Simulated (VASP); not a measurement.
K8Ta5Nb3O24:

```xyz
40
Lattice="7.9717 0.0000 0.0000 0.0000 7.9717 0.0000 0.0000 0.0000 7.9717" Properties=species:S:1:pos:R:3 pbc="T T T"
K     0.0187    7.9534    7.9645
K     0.0209    7.9705    3.9877
K     7.9526    3.9703    0.0464
K     7.9672    4.0062    3.9797
K     3.9809    7.9399    7.9670
K     3.9731    7.9554    4.0020
K     4.0001    4.0231    0.0012
K     4.0218    4.0095    3.9767
Nb    2.0103    1.9887    1.9809
Nb    5.9994    2.0074    2.0275
Nb    5.9706    1.9729    6.0099
Ta    2.0070    1.9678    5.9660
Ta    1.9967    6.0026    2.0171
Ta    2.0122    6.0037    5.9689
Ta    5.9863    5.9817    1.9913
Ta    6.0009    5.9775    5.9657
O     2.0139    1.9840    7.9581
O     1.9933    2.0076    4.0144
O     2.0244    5.9671    0.0209
O     1.9927    5.9871    4.0105
O     5.9441    2.0178    0.0101
O     5.9691    2.0019    4.0061
O     5.9900    5.9756    7.9679
O     5.9433    5.9687    4.0034
O     0.0030    2.0311    1.9585
O     0.0011    1.9815    5.9630
O     0.0247    5.9736    1.9903
O     0.0199    5.9622    5.9911
O     4.0062    2.0058    1.9639
O     3.9778    1.9520    5.9853
O     3.9700    6.0316    2.0188
O     3.9964    5.9524    5.9616
O     1.9786    0.0274    1.9765
O     1.9982    7.9636    5.9797
O     2.0088    4.0169    1.9659
O     1.9857    3.9954    5.9848
O     5.9575    0.0010    2.0127
O     5.9737    7.9693    6.0008
O     6.0088    3.9836    1.9807
O     5.9510    3.9747    5.9822
```

| Property | Result |
| --- | --- |
| Program | VASP 6.6.1 |
| Task | relaxation of volume and atoms at fixed shape |
| Functional | PBEsol |
| Potentials or basis | VASP PAW PBE potentials, release 64 (K_sv, Nb_sv, Ta_pv, O) |
| Cutoff | 700 eV |
| k mesh | 1 × 1 × 1, shifted |
| Occupations | fermi-dirac, width 0.05 eV |
| Spin | no spin polarisation |

At the start: pressure 0.4 GPa; volume 12.66 Å³/atom.

**Question.** Where does the relaxation end?

**Answer.** Over 28 steps the energy falls by 7.1 meV/atom and the volume is 12.72 Å³/atom (+0.5 %); space group Cm (No. 8, to 0.1 Å) before and after.

Step by step:
```csv
step,energy change (eV),largest force (eV/Å),pressure (GPa),volume (Å³)
1,0.0000,1.6612,0.36,506.58
2,0.0177,2.2695,-0.46,508.68
3,-0.1676,0.3144,-0.15,507.60
4,-0.2112,0.2179,0.09,507.00
5,-0.2181,0.2610,0.25,506.64
6,-0.2335,0.2436,-0.12,507.70
7,-0.2347,0.1849,-0.05,507.48
8,-0.2445,0.1336,-0.06,507.55
9,-0.2474,0.2371,-0.07,507.62
10,-0.2526,0.1482,0.09,507.28
11,-0.2526,0.1462,0.09,507.28
12,-0.2579,0.1156,0.01,507.61
13,-0.2610,0.1490,-0.08,508.05
14,-0.2650,0.0754,-0.01,508.03
15,-0.2659,0.1158,0.05,508.02
16,-0.2688,0.1006,0.02,508.17
17,-0.2713,0.2350,-0.01,508.47
18,-0.2743,0.1281,-0.02,508.57
19,-0.2745,0.1712,-0.02,508.60
20,-0.2770,0.0678,0.01,508.57
21,-0.2774,0.1216,0.03,508.54
22,-0.2793,0.0802,0.02,508.65
23,-0.2793,0.0937,0.02,508.67
24,-0.2807,0.0405,-0.01,508.81
25,-0.2809,0.0691,-0.01,508.88
26,-0.2816,0.0635,0.00,508.90
27,-0.2816,0.0608,0.00,508.90
28,-0.2821,0.0259,0.00,508.91
```

Final structure:
```
CELL_PARAMETERS angstrom
7.98387 0.00000 0.00000
0.00000 7.98387 0.00000
0.00000 0.00000 7.98387
ATOMIC_POSITIONS crystal
K 0.00199 0.00218 0.00201
K 0.00197 0.00232 0.50170
K 0.00230 0.50155 0.00256
K 0.00239 0.50210 0.50220
K 0.50184 0.00202 0.00164
K 0.50214 0.00225 0.50180
K 0.50200 0.50171 0.00173
K 0.50265 0.50174 0.50208
Nb 0.25953 0.25521 0.25556
Nb 0.75946 0.25517 0.25932
Nb 0.75540 0.25568 0.75939
Ta 0.25509 0.25171 0.75525
Ta 0.25164 0.75495 0.25184
Ta 0.25202 0.75176 0.75180
Ta 0.75162 0.75494 0.25153
Ta 0.75204 0.75536 0.75155
O 0.24786 0.24885 0.99839
O 0.24805 0.24870 0.49796
O 0.24947 0.74868 0.99941
O 0.24975 0.74876 0.49936
O 0.74766 0.24815 0.99704
O 0.74772 0.24813 0.49696
O 0.74963 0.74789 0.99902
O 0.74948 0.74797 0.49901
O 0.99700 0.24753 0.24763
O 0.99804 0.24892 0.74764
O 0.99910 0.74774 0.24965
O 0.99940 0.74901 0.74945
O 0.49707 0.24768 0.24735
O 0.49848 0.24907 0.74765
O 0.49915 0.74750 0.24949
O 0.49949 0.74895 0.74951
O 0.24848 0.99828 0.24894
O 0.24890 0.99903 0.74894
O 0.24818 0.49782 0.24898
O 0.24880 0.49900 0.74890
O 0.74804 0.99805 0.24807
O 0.74888 0.99869 0.74820
O 0.74845 0.49748 0.24807
O 0.74899 0.49824 0.74827
```

Caveat: the PAW data sets were made with another functional, which shifts forces and pressure a little.

Time and hardware: the PBEsol cell relaxation behind this (40 atoms in its input) took 54 min of wall time on one MPI rank of AMD EPYC 9R45 (Zen 5). Launch command: `mpirun -np 1 vasp_std > vasp.out`. The host was shared, so the time is rough.
